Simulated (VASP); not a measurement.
## TeWSe: single point with PBE+D3(BJ)

System: TeWSe, a slab with vacuum.

```xyz
3
Lattice="3.2300 0.0000 0.0000 -1.6150 2.7973 0.0000 0.0000 0.0000 32.0000" Properties=species:S:1:pos:R:3 pbc="T T T"
W     0.0000    0.0000   16.1145
Se    0.0000    1.8648   17.8398
Te    1.6150    0.9324   14.0528
```

- Program: VASP 6.6.1
- Task: single point
- Functional: PBE
- Dispersion: D3(BJ)
- Potentials or basis: VASP PAW PBE potentials, release 64 (W_sv, Se, Te)
- Cutoff: 400 eV
- k mesh: 12 × 12 × 1
- Occupations: gaussian, width 0.01 eV
- Spin: no spin polarisation
- Dipole correction: yes
- Further INCAR settings: ALGO = Normal; EDIFF = 1e-06; NBANDS = 20; NELMDL = -8

```
Largest force              : 0.371 eV/Å
Band gap on the k mesh     : 0.41 eV (least direct gap 0.58 eV)
Dispersion energy per atom : -0.391 eV
```

Forces on the atoms (eV/Å):
```
W    0.000  0.000 -0.040
Se   0.000  0.000 -0.331
Te   0.000  0.000  0.371
```

Levels at points of the mesh, in eV from the valence-band top:
```
           k point  band 10  band 11  band 12  band 13  band 14  band 15  band 16  band 17
(0.00, 0.00, 0.00)    -2.22    -1.40     0.00     0.00     2.02     2.02     3.15     4.09
(0.50, 0.00, 0.00)    -2.74    -2.71    -2.04    -0.21     1.47     2.41     3.73     3.74
```

Wall time 2.7 min on 1 thread of Intel(R) Xeon(R) Processor (Emerald Rapids), on a shared host, peak memory 0.38 GiB.

Caveat: spin-orbit coupling is left out, which moves the levels of the heavy elements.
